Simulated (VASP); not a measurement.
# PtS3: single point with PBE

PtS3:

```xyz
8
Lattice="2.8979 1.6731 4.7814 -2.8979 1.6731 4.7814 0.0000 -3.3462 4.7814" Properties=species:S:1:pos:R:3 pbc="T T T"
Pt    0.0000    0.0000    0.0000
Pt    0.0000    0.0000    7.1722
S    -1.2177    1.6731    8.3675
S    -0.8401   -1.8911    8.3675
S     2.0578    0.2180    8.3675
S     1.2177   -1.6731    5.9768
S     0.8401    1.8911    5.9768
S    -2.0578   -0.2180    5.9768
```

| Property | Result |
| --- | --- |
| Program | VASP 6.6.1 |
| Task | single point |
| Functional | PBE |
| Potentials or basis | VASP PAW PBE potentials, release 64 (Pt, S) |
| Cutoff | 500 eV |
| k mesh | 6 × 6 × 6 |
| Occupations | gaussian, width 0.1 eV |
| Spin | no spin polarisation |
| Dipole correction | no |
| Further INCAR settings | ALGO = Normal; EDIFF = 1e-06; NBANDS = 38 |

```
Pressure               : -0.4 GPa
Largest force          : 0.032 eV/Å
Band gap on the k mesh : zero (bands 28 and 29 overlap by 1.08 eV)
```

Forces on the atoms (eV/Å):
```
Pt   0.000  0.000  0.000
Pt   0.000  0.000  0.000
S    0.032  0.000  0.000
S   -0.016  0.028  0.000
S   -0.016 -0.028  0.000
S   -0.032  0.000  0.000
S    0.016 -0.028  0.000
S    0.016  0.028  0.000
```

Levels at points of the mesh, in eV from the Fermi level:
```csv
k point,band 26,band 27,band 28,band 29,band 30,band 31
"(0.00, 0.00, 0.00)",-0.25,-0.25,0.30,0.30,1.08,1.69
"(0.50, 0.00, 0.00)",-1.31,-0.88,-0.88,0.93,0.93,1.42
"(0.50, 0.50, 0.00)",-1.48,-0.94,-0.75,0.10,0.14,1.23
"(0.50, 0.50, 0.50)",-1.57,-0.77,-0.77,-0.77,-0.77,1.80
```

Wall time 3 min on 1 thread of Intel Xeon 8481C, with other jobs on the host, peak memory 0.39 GiB.

Caveat: spin-orbit coupling is left out, which moves the levels of the heavy elements.
